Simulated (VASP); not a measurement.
# Ca2SiC6 (P6/mmm) in VASP: further runs

Ca2SiC6 is run at these levels: PBE; tasks: single point, relaxation of cell and atoms.

Program: VASP 6.6.1. These are calculated values, not measurements. Logs are shortened: lines on timing, memory, paths and dates and some standing lists are left out, and cuts for length are marked.

### Step 1. The cell of the first run

Symmetry: P6/mmm, No. 191, hexagonal system. Conventional cell: a = 6.291 Å, b = 6.291 Å, c = 4.797 Å, α = 90.00°, β = 90.00°, γ = 120.00°. Ca (site symmetry -6m2) has 6 C at 2.53 Å within 3.3 Å. Within 4.4 Å of Si (site symmetry 6/mmm) lie 12 C at 3.21 Å and 12 Ca at 4.35 Å. C (site symmetry 2mm) has 1 C at 1.27 Å within 1.7 Å.

The cell was generated, and may not be a known phase.

### Step 2. Single point, PBE

File INCAR:

```
SYSTEM = Ca2SiC6
  PREC = Accurate
  ENCUT = 520
  EDIFF = 1E-7
  ISMEAR = 0
  SIGMA = 0.1
  LREAL = .False.
  LASPH = .True.
  NELM = 100
  ALGO = Normal
  ISIF = 2
  LWAVE = .False.
  LCHARG = .True.
  GGA = PE
  LELF = .True.
  LVHAR = .True.
  NBANDS = 34
```

File KPOINTS:

```
regular mesh
0
Gamma
  6 6 4
  0 0 0
```

File POSCAR:

```
Ca2SiC6
1.0
    6.2914204006      0.0000000000      0.0000000000
   -3.1457102003      5.4485298928      0.0000000000
    0.0000000000      0.0000000000      4.7972927075
Ca Si C
2 1 6
Direct
    0.3333333333      0.6666666667      0.5000000000
    0.6666666667      0.3333333333      0.5000000000
    0.0000000000      0.0000000000      0.0000000000
    0.5000000000      0.0000000000      0.1318465106
    0.0000000000      0.5000000000      0.1318465106
    0.5000000000      0.5000000000      0.1318465106
    0.0000000000      0.5000000000      0.8681534894
    0.5000000000      0.0000000000      0.8681534894
    0.5000000000      0.5000000000      0.8681534894
```

Potentials or basis: VASP PAW PBE potentials, release 64 (Ca_sv, Si, C).

Started as:

```bash
> cat potpaw_PBE.64/Ca_sv/POTCAR potpaw_PBE.64/Si/POTCAR potpaw_PBE.64/C/POTCAR > POTCAR
> mpirun -np 1 vasp_std > vasp.out
```

OUTCAR:

```text
SYSTEM = Ca2SiC6
   PREC = Accurate
   ENCUT = 520
   EDIFF = 1E-7
   ISMEAR = 0
   LREAL = .False.
   LASPH = .True.
   NELM = 100
   ISIF = 2
   GGA = PE

 ion  position               nearest neighbor table
   1  0.333  0.667  0.500-   4 2.53   8 2.53   7 2.53   5 2.53   6 2.53   9 2.53
   2  0.667  0.333  0.500-   4 2.53   8 2.53   7 2.53   5 2.53   6 2.53   9 2.53
   3  0.000  0.000  0.000-
   4  0.500  0.000  0.132-   8 1.27   2 2.53   1 2.53
   5  0.000  0.500  0.132-   7 1.27   2 2.53   1 2.53
   6  0.500  0.500  0.132-   9 1.27   2 2.53   1 2.53
   7  0.000  0.500  0.868-   5 1.27   2 2.53   1 2.53
   8  0.500  0.000  0.868-   4 1.27   2 2.53   1 2.53
   9  0.500  0.500  0.868-   6 1.27   2 2.53   1 2.53

  LATTYP: Found a hexagonal cell.
 ALAT       =     6.2914204006
 C/A-ratio  =     0.7625134552

  Lattice vectors:

 A1 = (   6.2914204006,   0.0000000000,   0.0000000000)
 A2 = (  -3.1457102003,   5.4485298928,   0.0000000000)
 A3 = (   0.0000000000,   0.0000000000,   4.7972927075)

Analysis of symmetry for initial positions (statically):
=====================================================================
 Subroutine PRICEL returns:
 Original cell was already a primitive cell.

 Routine SETGRP: Setting up the symmetry group for a
 hexagonal supercell.

 Subroutine GETGRP returns: Found 24 space group operations
 (whereof 24 operations were pure point group operations)
 out of a pool of 24 trial point group operations.

The static configuration has the point symmetry D_6h.

Analysis of symmetry for dynamics (positions and initial velocities):
=====================================================================
 Subroutine PRICEL returns:
 Original cell was already a primitive cell.

 Routine SETGRP: Setting up the symmetry group for a
 hexagonal supercell.

 Subroutine GETGRP returns: Found 24 space group operations
 (whereof 24 operations were pure point group operations)
 out of a pool of 24 trial point group operations.

The dynamic configuration has the point symmetry D_6h.

 Subroutine INISYM returns: Found 24 space group operations
 (whereof 24 operations are pure point group operations),
 and found     1 'primitive' translations

----------------------------------------------------------------------------------------

                                     Primitive cell

  volume of cell :     164.4464

  direct lattice vectors                    reciprocal lattice vectors
     6.291420401  0.000000000  0.000000000     0.158946619  0.091767873  0.000000000
    -3.145710200  5.448529893  0.000000000     0.000000000  0.183535746  0.000000000
     0.000000000  0.000000000  4.797292707     0.000000000  0.000000000  0.208450904

  length of vectors
     6.291420401  6.291420401  4.797292707     0.183535746  0.183535746  0.208450904

  position of ions in fractional coordinates (direct lattice)
     0.333333333  0.666666667  0.500000000
     0.666666667  0.333333333  0.500000000
     0.000000000  0.000000000  0.000000000
     0.500000000  0.000000000  0.131846511
     0.000000000  0.500000000  0.131846511
     0.500000000  0.500000000  0.131846511
     0.000000000  0.500000000  0.868153489
     0.500000000  0.000000000  0.868153489
     0.500000000  0.500000000  0.868153489

  ion indices of the primitive-cell ions
   primitive index   ion index
                 1           1
                 2           2
                 3           3
                 4           4
                 5           5
                 6           6
                 7           7
                 8           8
                 9           9

----------------------------------------------------------------------------------------

 KPOINTS: regular mesh

Automatic generation of k-mesh.
 Grid dimensions read from file:
 generate k-points for:    6    6    4

 Generating k-lattice:

  Cartesian coordinates                     Fractional coordinates (reciprocal lattice)
     0.026491103  0.015294646  0.000000000     0.166666667  0.000000000  0.000000000
     0.000000000  0.030589291  0.000000000     0.000000000  0.166666667  0.000000000
     0.000000000  0.000000000  0.052112726     0.000000000  0.000000000  0.250000000

  Length of vectors
     0.030589291  0.030589291  0.052112726

  Shift w.r.t. Gamma in fractional coordinates (k-lattice)
     0.000000000  0.000000000  0.000000000

 Subroutine IBZKPT returns following result:
 ===========================================

 Found     21 irreducible k-points:

 Following reciprocal coordinates:
            Coordinates               Weight
  0.000000  0.000000  0.000000      1.000000
  0.166667  0.000000  0.000000      6.000000
  0.333333  0.000000  0.000000      6.000000
  0.500000 -0.000000  0.000000      3.000000
  0.166667  0.166667  0.000000      6.000000
  0.333333  0.166667  0.000000     12.000000
[... 13 lines left out ...]
  0.333333  0.166667  0.500000     12.000000
  0.333333  0.333333  0.500000      2.000000
   k-points           NKPTS =     21   k-points in BZ     NKDIM =     21   number of bands    NBANDS=     34
   number of dos      NEDOS =    301   number of ions     NIONS =      9
   total plane-waves  NPLWV =  82944
   dimension x,y,z NGX =    48 NGY =   48 NGZ =   36
   dimension x,y,z NGXF=    96 NGYF=   96 NGZF=   72
   ions per type =               2   1   6
   NGX,Y,Z   is equivalent  to a cutoff of  12.68, 12.68, 12.48 a.u.
   NGXF,Y,Z  is equivalent  to a cutoff of  25.37, 25.37, 24.95 a.u.
 SYSTEM =  Ca2SiC6
   PREC   = accura    normal or accurate (medium, high low for compatibility)
   ISTART =      0    job   : 0-new  1-cont  2-samecut
   ICHARG =      2    charge: 1-file 2-atom 10-const
   ISPIN  =      1    spin polarized calculation?
   LNONCOLLINEAR =      F non collinear calculations
   LSORBIT =      F    spin-orbit coupling
   LASPH  =      T    aspherical Exc in radial PAW
   ENCUT  =  520.0 eV  38.22 Ry    6.18 a.u.  11.70 11.70  8.92*2*pi/ulx,y,z
   NELM   =    100;   NELMIN=  2; NELMDL= -5     # of ELM steps
   EDIFF  = 0.1E-06   stopping-criterion for ELM
   LREAL  =      F    real-space projection
   EDIFFG = 0.1E-05   stopping-criterion for IOM
   NSW    =      0    number of steps for IOM
   IBRION =     -1    ionic relax: 0-MD 1-quasi-New 2-CG
   NFREE  =      0    steps in history (QN), initial steepest desc. (CG)
   ISIF   =      2    stress and relaxation
   ISYM   =      2    0-nonsym 1-usesym 2-fastsym
   POTIM  = 0.5000    time-step for ionic-motion
   TEBEG  =    0.0;   TEEND  =   0.0 temperature during run
   PSTRESS=    0.0 pullay stress
   NELECT =      48.0000    total number of electrons
   NUPDOWN=      -1.0000    fix difference up-down
   EMIN   =  10.00;   EMAX   =-10.00  energy-range for DOS
   EFERMI =   0.00;   METHOD = LEGACY
   ISMEAR =     0;   SIGMA  =   0.10  broadening in eV -4-tet -1-fermi 0-gaus
   EFERMI_NEDOS =   21; number of points for ismear=-14 and -15
   IALGO  =     38    algorithm
   IMIX   =      4    mixing-type and parameters
     AMIX     =   0.40;   BMIX     =  1.00
     AMIX_MAG =   1.60;   BMIX_MAG =  1.00
  volume/ion in A,a.u.               =      18.27       123.30
  Fermi-wavevector in a.u.,A,eV,Ry     =   1.085960  2.052167 16.045474  1.179309
  Thomas-Fermi vector in A             =   2.222086
   LORBIT       =      0    0 simple, 1 ext, 2 COOP (PROOUT), +10 PAW based schemes
   GGA     = PE    functional components
   LHFCALC =     F    Hartree Fock is set to
   AEXX    =    0.0000 exact exchange contribution
   IVDW    =     0    specifies the selected vdW correction
   LEPSILON=     F    determine dielectric tensor
   LRPA    =     F    only Hartree local field effects (RPA)
 non-spin polarized calculation
 Gauss-broadening in eV      SIGMA  =   0.10
  energy-cutoff  :      520.00
  volume of cell :      164.45
 maximum number of plane-waves:      4456
 NGX is ok and might be reduce to    48

 number of electron      47.9999990 magnetization

 Free energy of the ion-electron system (eV)
  ---------------------------------------------------
  ext. energy  EPLUGINS =         0.00000000
  ---------------------------------------------------
  free energy    TOTEN  =       -54.61387766 eV

  energy without entropy =      -54.57240857  energy(sigma->0) =      -54.59314312

 E-fermi :   0.9650     XC(G=0):  -8.6744

 val. band max:        0.9584752856   @ k =   0.5000  -0.0000   0.5000
 cond. band min:       0.9703710087   @ k =   0.3333   0.3333   0.2500
 fundamental gap:      0.0118957232
 Fermi energy:         0.9649847792

 k-point     1 :       0.0000    0.0000    0.0000
  band No.  band energies     occupation
      1     -37.5528      2.00000
      2     -37.5317      2.00000
      3     -18.7118      2.00000
      4     -18.7118      2.00000
      5     -18.6142      2.00000
      6     -18.5693      2.00000
[... 26 lines left out ...]
     33       6.6629      0.00000
     34       7.0308      0.00000

 k-point     2 :       0.1667    0.0000    0.0000
  band No.  band energies     occupation
      1     -37.5516      2.00000
      2     -37.5329      2.00000
      3     -18.7142      2.00000
      4     -18.7046      2.00000
      5     -18.6108      2.00000
      6     -18.5770      2.00000
[... 26 lines left out ...]
     33       6.7307      0.00000
     34       6.9735      0.00000

 k-point     3 :       0.3333    0.0000    0.0000
  band No.  band energies     occupation
      1     -37.5484      2.00000
      2     -37.5361      2.00000
      3     -18.7188      2.00000
      4     -18.6869      2.00000
      5     -18.6020      2.00000
      6     -18.5956      2.00000
[... 26 lines left out ...]
     33       6.4772      0.00000
     34       6.9015      0.00000
[... 593 lines left out ...]
 k-point    20 :       0.3333    0.1667    0.5000
  band No.  band energies     occupation
      1     -37.5454      2.00000
      2     -37.5384      2.00000
      3     -18.7159      2.00000
      4     -18.6638      2.00000
      5     -18.6246      2.00000
      6     -18.6096      2.00000
[... 26 lines left out ...]
     33       6.6817      0.00000
     34       7.2770      0.00000

 k-point    21 :       0.3333    0.3333    0.5000
  band No.  band energies     occupation
      1     -37.5419      2.00000
      2     -37.5419      2.00000
      3     -18.7186      2.00000
      4     -18.6368      2.00000
      5     -18.6368      2.00000
      6     -18.6117      2.00000
[... 26 lines left out ...]
     33       6.9410      0.00000
     34       6.9422      0.00000

------------------------ aborting loop because EDIFF is reached ----------------------------------------

  FORCE on cell =-STRESS in cart. coord.  units (eV):
  Direction    XX          YY          ZZ          XY          YZ          ZX
  --------------------------------------------------------------------------------------
  -------------------------------------------------------------------------------------
  Total        0.2985012      0.2985012      0.5224688      0.0000000     -0.0000000      0.0000000
  in kB        2.9082544      2.9082544      5.0903383      0.0000000     -0.0000000      0.0000000
  external PRESSURE =       3.6356157 kB  Pullay stress =       0.0000000 kB

 VOLUME and BASIS-vectors are now :
 -----------------------------------------------------------------------------
  energy-cutoff  :      520.00
  volume of cell :      164.45
      direct lattice vectors                 reciprocal lattice vectors
     6.291420401  0.000000000  0.000000000     0.158946619  0.091767873  0.000000000
    -3.145710200  5.448529893  0.000000000     0.000000000  0.183535746  0.000000000
     0.000000000  0.000000000  4.797292707     0.000000000  0.000000000  0.208450904

 POSITION                                       TOTAL-FORCE (eV/Angst)
 -----------------------------------------------------------------------------------
     -0.00000      3.63235      2.39865         0.000000      0.000000      0.000000
      3.14571      1.81618      2.39865        -0.000000     -0.000000      0.000000
      0.00000      0.00000      0.00000         0.000000     -0.000000      0.000000
      3.14571      0.00000      0.63251         0.000000      0.000000      0.056700
     -1.57286      2.72426      0.63251        -0.000000     -0.000000      0.056700
      1.57286      2.72426      0.63251         0.000000     -0.000000      0.056700
     -1.57286      2.72426      4.16479         0.000000      0.000000     -0.056700
      3.14571      0.00000      4.16479        -0.000000     -0.000000     -0.056700
      1.57286      2.72426      4.16479         0.000000      0.000000     -0.056700
 -----------------------------------------------------------------------------------
    total drift:                               -0.000000      0.000000     -0.000000

  FREE ENERGIE OF THE ION-ELECTRON SYSTEM (eV)
  ---------------------------------------------------
  free  energy   TOTEN  =       -54.6138776621 eV

  energy  without entropy=      -54.5724085747  energy(sigma->0) =      -54.59314312
```

Run time: 3.2 min. Hardware: 1 thread of Intel Xeon Platinum 8488C (Sapphire Rapids), shared host; peak memory 0.33 GiB.

Results:

```
Free energy            : -54.6139 eV
Pressure               : 0.4 GPa
Largest force          : 0.057 eV/Å
Band gap on the k mesh : zero (bands 24 and 25 overlap by 0.50 eV)
```

Forces in eV/Å, atoms in the order of the input:
```
Ca   0.000  0.000  0.000
Ca   0.000  0.000  0.000
Si   0.000  0.000  0.000
C    0.000  0.000  0.057
C    0.000  0.000  0.057
C    0.000  0.000  0.057
C    0.000  0.000 -0.057
C    0.000  0.000 -0.057
C    0.000  0.000 -0.057
```

Stress tensor (GPa, compression positive):
```
0.29 0.00 0.00
0.00 0.29 0.00
0.00 0.00 0.51
```

(Part 1 of 2 ends here.)
